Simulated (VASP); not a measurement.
# Ga2SeS (P1) in VASP: notebook, part 3 of 3

VASP 6.6.1. The steps go on from the part before.

### Step 4. Single point, LDA (atoms displaced along a vibrational mode)

The input, INCAR:

```
SYSTEM = Ga2SeS
PREC = Accurate
ENCUT = 500
EDIFF = 1E-6
ISMEAR = 0
SIGMA = 0.05
LREAL = .FALSE.
LASPH = .TRUE.
NELM = 120
ALGO = Normal
ISIF = 2
LWAVE = .FALSE.
LCHARG = .FALSE.
NBANDS = 48
GGA_COMPAT = .FALSE.
```

The input, KPOINTS:

```
Automatic mesh
0
G
  9 9 2
  0 0 0
```

The input, POSCAR:

```
Ga2SeS
1.0
    3.6247067120      0.0000000000      0.0000000000
   -1.8123533560      3.1390880939      0.0000000000
    0.0000000000      0.0000000000     15.4838738876
Ga Se S
4 2 2
Direct
    0.2230444752      0.6667964623      0.3201595637
    0.7685306959      0.3163538799      0.6798404363
    0.7716692648      0.3339846220      0.8352664845
    0.2286581373      0.6666701822      0.1647335155
    0.5570461399      0.3331534289      0.3978463794
    0.4503732141      0.6816852791      0.6021536206
    0.4360126377      0.6653147148      0.9021282674
    0.5633218315      0.3333542235      0.0978717326
```

Potentials or basis: VASP PAW LDA potentials, release 64 (Ga_d, Se, S).

The run is started by

```sh
cat potpaw_LDA.64/Ga_d/POTCAR potpaw_LDA.64/Se/POTCAR potpaw_LDA.64/S/POTCAR > POTCAR
mpirun -np 1 vasp_std > vasp.out
```

OUTCAR:

```text
SYSTEM = Ga2SeS
   PREC = Accurate
   ENCUT = 500
   EDIFF = 1E-6
   ISMEAR = 0
   LREAL = .FALSE.
   LASPH = .TRUE.
   NELM = 120
   ISIF = 2

 ion  position               nearest neighbor table
   1  0.223  0.667  0.320-   4 2.41   5 2.41   5 2.41   5 2.42
   2  0.769  0.316  0.680-   6 2.33   3 2.41   6 2.46   6 2.46
   3  0.772  0.334  0.835-   7 2.33   7 2.34   7 2.34   2 2.41
   4  0.229  0.667  0.165-   8 2.33   8 2.33   8 2.34   1 2.41
   5  0.557  0.333  0.398-   1 2.41   1 2.41   1 2.42
   6  0.450  0.682  0.602-   2 2.33   2 2.46   2 2.46
   7  0.436  0.665  0.902-   3 2.33   3 2.34   3 2.34
   8  0.563  0.333  0.098-   4 2.33   4 2.33   4 2.34

  LATTYP: Found a hexagonal cell.
 ALAT       =     3.6247067120
 C/A-ratio  =     4.2717591016

  Lattice vectors:

 A1 = (   3.6247067120,   0.0000000000,   0.0000000000)
 A2 = (  -1.8123533560,   3.1390880939,   0.0000000000)
 A3 = (   0.0000000000,   0.0000000000,  15.4838738876)

Analysis of symmetry for initial positions (statically):
=====================================================================
[... 192 lines left out ...]
  band No.  band energies     occupation
      1     -11.3722      2.00000
      2     -11.3672      2.00000
      3     -11.2586      2.00000
      4     -11.2575      2.00000
      5     -11.2554      2.00000
      6     -11.2540      2.00000
[... 1213 lines left out ...]
     47       8.6347      0.00000
     48       8.9978      0.00000

 [... further k-points ...]

------------------------ aborting loop because EDIFF is reached ----------------------------------------

  FORCE on cell =-STRESS in cart. coord.  units (eV):
  Direction    XX          YY          ZZ          XY          YZ          ZX
  --------------------------------------------------------------------------------------
  -------------------------------------------------------------------------------------
  Total       -0.2575187      0.8983511      0.8341255     -0.1537417      0.9402578      0.1783082
  in kB       -2.3418734      8.1695983      7.5855307     -1.3981259      8.5506973      1.6215338
  external PRESSURE =       4.4710852 kB  Pullay stress =       0.0000000 kB

 VOLUME and BASIS-vectors are now :
 -----------------------------------------------------------------------------
  energy-cutoff  :      500.00
  volume of cell :      176.18
      direct lattice vectors                 reciprocal lattice vectors
     3.624706712  0.000000000  0.000000000     0.275884390  0.159281927  0.000000000
    -1.812353356  3.139088094  0.000000000     0.000000000  0.318563854  0.000000000
     0.000000000  0.000000000 15.483873888     0.000000000  0.000000000  0.064583321

 POSITION                                       TOTAL-FORCE (eV/Angst)
 -----------------------------------------------------------------------------------
     -0.40000      2.09313      4.95731         0.040045     -0.004466     -0.043364
      2.21235      0.99306     10.52656        -0.037832      0.761595      0.146155
      2.19178      1.04841     12.93316        -0.036089     -0.026751     -0.025436
     -0.37942      2.09274      2.55071         0.036235      0.002953      0.021778
      1.41534      1.04580      6.16020         0.031938     -0.039206     -0.006083
      0.39702      2.13987      9.32367        -0.034887     -0.717927     -0.093127
      0.37463      2.08848     13.96844        -0.007400      0.079402     -0.033469
      1.43772      1.04643      1.51543         0.007990     -0.055599      0.033546
 -----------------------------------------------------------------------------------
    total drift:                               -0.000744      0.000440     -0.000092

  FREE ENERGIE OF THE ION-ELECTRON SYSTEM (eV)
  ---------------------------------------------------
  free  energy   TOTEN  =       -36.7081832433 eV

  energy  without entropy=      -36.7081832433  energy(sigma->0) =      -36.70818324
```

OSZICAR:

```text
N       E                     dE             d eps       ncg     rms          rms(c)
DAV:   1     0.742652756023E+03    0.74265E+03   -0.33818E+04  8696   0.225E+03
DAV:   2     0.950518594869E+02   -0.64760E+03   -0.61893E+03  8344   0.639E+02
DAV:   3    -0.284442184798E+02   -0.12350E+03   -0.11898E+03  9296   0.183E+02
DAV:   4    -0.373307892659E+02   -0.88866E+01   -0.88070E+01  9904   0.515E+01
DAV:   5    -0.376300501788E+02   -0.29926E+00   -0.29886E+00 10088   0.928E+00    0.112E+01
DAV:   6    -0.368528477920E+02    0.77720E+00   -0.11052E+00 11408   0.165E+01    0.712E+00
DAV:   7    -0.367165123537E+02    0.13634E+00   -0.10524E+00  8928   0.575E+00    0.101E+00
DAV:   8    -0.367078522826E+02    0.86601E-02   -0.19071E-01  9712   0.521E+00    0.799E-01
DAV:   9    -0.367088948770E+02   -0.10426E-02   -0.31468E-02  9312   0.169E+00    0.333E-01
DAV:  10    -0.367081448122E+02    0.75006E-03   -0.37693E-03 11360   0.100E+00    0.163E-01
DAV:  11    -0.367081695777E+02   -0.24765E-04   -0.15701E-03  9160   0.240E-01    0.629E-02
DAV:  12    -0.367081827699E+02   -0.13192E-04   -0.20698E-04 10000   0.134E-01    0.415E-02
DAV:  13    -0.367081823441E+02    0.42581E-06   -0.25481E-05 10952   0.718E-02    0.286E-02
DAV:  14    -0.367081832433E+02   -0.89919E-06   -0.58801E-06  9088   0.308E-02
   1 F= -.36708183E+02 E0= -.36708183E+02  d E =-.505031E-15
```

stdout:

```text
POSCAR found type information on POSCAR GaSeS
 POSCAR found :  3 types and       8 ions
 scaLAPACK will be used
 LDA part: xc-table for (Slater(with rela. corr.)+CA(PZ))
 , standard interpolation
 POSCAR, INCAR and KPOINTS ok, starting setup
 FFT: planning ... GRIDC
 FFT: planning ... GRID_SOFT
 FFT: planning ... GRID
 WAVECAR not read
 entering main loop
```

It took 7.6 min on 1 thread of Intel Xeon Platinum 8488C (Sapphire Rapids), shared host; peak memory 0.6 GiB.

What came out:

```
Free energy            : -36.7082 eV
Pressure               : 0.4 GPa
Largest force          : 0.776 eV/Å
Band gap on the k mesh : 1.14 eV (least direct gap 1.17 eV)
```

Forces on the atoms (eV/Å):
```
Ga   0.040 -0.004 -0.043
Ga  -0.038  0.762  0.146
Ga  -0.036 -0.027 -0.025
Ga   0.036  0.003  0.022
Se   0.032 -0.039 -0.006
Se  -0.035 -0.718 -0.093
S   -0.007  0.079 -0.033
S    0.008 -0.056  0.034
```

Levels at points of the mesh, in eV from the valence-band top:
```tsv
k point	band 34	band 35	band 36	band 37	band 38	band 39	band 40	band 41	band 42	band 43
(0.00, 0.00, 0.00)	-1.19	-1.00	-0.96	-0.78	0.00	1.17	1.88	2.57	2.65	4.08
(0.00, 0.00, 0.50)	-1.00	-0.97	-0.93	-0.89	-0.77	1.60	1.74	2.49	2.67	4.08
```

Caveat: the cell differs from its parent crystal (atoms displaced along a vibrational mode); an odd mesh through Γ misses points on the zone boundary, where band edges can lie.

### Step 5. Single point, LDA (atoms displaced along a vibrational mode)

The input, INCAR:

```
PREC = Accurate
ENCUT = 500
EDIFF = 1E-6
ISMEAR = 0
SIGMA = 0.05
LREAL = False
LASPH = True
NELM = 120
ALGO = Normal
ISIF = 2
LWAVE = False
LCHARG = False
NBANDS = 48
GGA_COMPAT = False
```

The input, KPOINTS:

```
Automatic mesh
0
Gamma
  9 9 2
```

The input, POSCAR:

```
Ga2SeS
1.0
    3.6247067120      0.0000000000      0.0000000000
   -1.8123533560      3.1390880939      0.0000000000
    0.0000000000      0.0000000000     15.4838738876
Ga Se S
4 2 2
Direct
    0.2231094948      0.6669265015      0.3201595637
    0.7600250411      0.2993425702      0.6798404363
    0.7719955201      0.3346371326      0.8352664845
    0.2286598984      0.6666737044      0.1647335155
    0.5569560189      0.3329731869      0.3978463794
    0.4578966091      0.6967320691      0.6021536206
    0.4353353935      0.6639602265      0.9021282674
    0.5633322961      0.3333751529      0.0978717326
```

The run is started by

```sh
cat potpaw_LDA.64/Ga_d/POTCAR potpaw_LDA.64/Se/POTCAR potpaw_LDA.64/S/POTCAR > POTCAR
mpirun -np 1 vasp_std > vasp.out
```

Run time: 7 min. Hardware: 1 thread of AMD EPYC 9R45 (Zen 5), shared host; peak memory 0.57 GiB.

It converged, with:

* Free energy: -36.5866 eV
* Pressure: 0.8 GPa
* Largest force: 1.788 eV/Å
* Band gap on the k mesh: 1.12 eV (least direct gap 1.17 eV)

Forces on the atoms (eV/Å):
```
Ga   0.040 -0.010 -0.040
Ga  -0.034  1.720  0.487
Ga  -0.036 -0.050 -0.039
Ga   0.036  0.003  0.024
Se   0.027 -0.030 -0.002
Se  -0.033 -1.681 -0.429
S   -0.008  0.103 -0.034
S    0.009 -0.056  0.033
```

Stress tensor (GPa, compression positive):
```
-0.52 -0.14  0.19
-0.14  1.71  1.92
 0.19  1.92  1.08
```

Levels at points of the mesh, in eV from the valence-band top:
```
           k point  band 34  band 35  band 36  band 37  band 38  band 39  band 40  band 41  band 42  band 43
(0.00, 0.00, 0.00)    -1.32    -0.99    -0.96    -0.62     0.00     1.17     1.87     2.56     2.64     3.98
(0.00, 0.00, 0.50)    -0.99    -0.97    -0.92    -0.88    -0.62     1.59     1.74     2.49     2.66     3.98
```

Caveat: the cell differs from its parent crystal (atoms displaced along a vibrational mode); an odd mesh through Γ misses points on the zone boundary, where band edges can lie; forces of over 1 eV/Å act on the atoms, so gaps and moduli don't describe the material at rest.

### Step 6. Summary

| cell | gap on the mesh (eV) | pressure (GPa) | largest force (eV/Å) |
| --- | --- | --- | --- |
| as given, atomic positions A | 1.17 | 0.3 | 0.77 |
| as given, atomic positions B | 1.12 | 0.5 | 1.09 |
| as given, atomic positions C | 1.14 | 0.4 | 0.78 |
| as given, atomic positions D | 1.12 | 0.8 | 1.79 |

Alike in all rows: task single point; level LDA; potentials or basis VASP PAW LDA potentials, release 64 (Ga_d, Se, S); no spin polarisation; k mesh 9 × 9 × 2; cutoff (eV) 500; smearing gaussian 0.05 eV.

Caveats: an odd mesh through Γ misses points on the zone boundary, where band edges can lie; forces of over 1 eV/Å act on the atoms, so gaps and moduli don't describe the material at rest (at least some runs).

Absolute energies hang on the potentials; compare differences alone.
